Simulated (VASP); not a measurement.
A run of VASP 6.6.1 is set up as follows.

File INCAR:

```
SYSTEM = Ti16Si32B
ALGO = Normal ; EDIFF = 1E-6
ENCUT = 520 ; GGA = PE
ISIF = 2 ; ISMEAR = 1
LASPH = .TRUE. ; LCHARG = .TRUE.
LELF = .TRUE. ; LREAL = Auto
LUSENCCL = .FALSE. ; LVHAR = .TRUE.
LWAVE = .FALSE. ; NBANDS = 192
NELM = 100 ; PREC = Accurate
SIGMA = 0.1
```

File KPOINTS:

```
k-points
0
G
  2 2 2
  0 0 0
```

File POSCAR:

```
Ti16Si32B
1.0
    4.8081252100      8.2721766700      0.0000000000
    4.8081252100     -8.2721766700      0.0000000000
   -4.8081252100      0.0000000000     -8.5559772500
Ti Si B
16 32 1
Direct
    0.2518855700      0.2559827200     -0.0008112200
    0.3771529900      0.1235677800      0.2523477300
    0.2517052800      0.2566039000      0.5001898300
    0.3778553900      0.1350629600      0.7557354000
    0.2426143100      0.7467659500     -0.0193035500
    0.3798838300      0.6415059200      0.2524598900
    0.2609399300      0.7654860500      0.4932535300
    0.3750635400      0.6298951700      0.7489620100
    0.7537809100      0.2578867900      0.0030149800
    0.8761964100      0.1308823100      0.2492320200
    0.7370877400      0.2404806400      0.4931980600
    0.8826795100      0.1334379600      0.7558035000
    0.7516390500      0.7557420200     -0.0012467100
    0.8776657400      0.6310816400      0.2492034400
    0.7531622400      0.7562122900      0.5001952300
    0.8786543300      0.6317383300      0.7488753300
    0.4153517600      0.0864268700     -0.0001063900
    0.0891558200      0.4262607000     -0.0000351700
    0.0441319000      0.4685370300      0.2507120400
    0.2143184800      0.2926584800      0.2493385400
    0.4265681700      0.1192144800      0.5234561400
    0.0866762000      0.4178586700      0.4975698000
    0.0292670300      0.4579976600      0.7423163700
    0.2137349500      0.2956645300      0.7510853700
    0.4113801300      0.5943325600     -0.0015167300
    0.0915734300      0.9168836900     -0.0015242300
    0.0424292600      0.9660810900      0.2517607100
    0.1890892300      0.7769465700      0.2223507700
    0.4135432100      0.5896673800      0.4992422900
    0.0885136500      0.9211179000      0.4997054400
    0.0421825800      0.9682047800      0.7510273100
    0.2175966800      0.7969330600      0.7421845500
    0.9163967900      0.0948789800      0.0011350400
    0.5893595300      0.4191062100      0.0011457800
    0.5395905900      0.4693816700      0.2492746400
    0.7111910700      0.2948549200      0.2506542900
    0.9160631000      0.0913491800      0.4997551300
    0.5903626300      0.4221443100      0.4990877400
    0.5394250500      0.4692032800      0.7507329100
    0.7141198300      0.2889311600      0.7527257700
    0.9024696100      0.5787043500     -0.0114929600
    0.5907579600      0.9225595400     -0.0115041400
    0.5378699800      0.9580870700      0.2223024200
    0.7139860600      0.7985295600      0.2518675400
    0.9154874700      0.5922666800      0.4974172600
    0.6017615400      0.9170115200      0.5235024800
    0.5433686600      0.9766931700      0.7527740100
    0.7161169300      0.7942138600      0.7507661400
    0.4443798000      0.9483274600      0.3840630800
```

Potentials or basis: VASP PAW PBE potentials, release 64 (Ti_sv, Si, B).

Launch:

```console
$ cat potpaw_PBE.64/Ti_sv/POTCAR potpaw_PBE.64/Si/POTCAR potpaw_PBE.64/B/POTCAR > POTCAR
$ mpirun -np 1 vasp_std > vasp.out
```

Estimate the band gap on the k mesh.

zero (an odd number of electrons rules out a gap without spin polarisation).

Predict the largest force.

0.795 eV/Å.

What does it give for the pressure?

1.6 GPa.

Stress tensor (GPa, compression positive):
```
0.92 0.02 0.00
0.02 0.83 0.00
0.00 0.00 3.07
```

Caveat: the k points lie up to 0.42 Å⁻¹ apart, too coarse for converged energies and pressures of a metal; an odd number of electrons without spin polarisation forces a metal; a magnetic or distorted state may lie lower.

Cost: the PBE single point behind this (49 atoms in its input) took 5.9 min (wall time) on one NVIDIA H100 GPU, with one MPI rank of AMD EPYC 7R13 (Zen 3). The host and GPU were shared with other jobs.
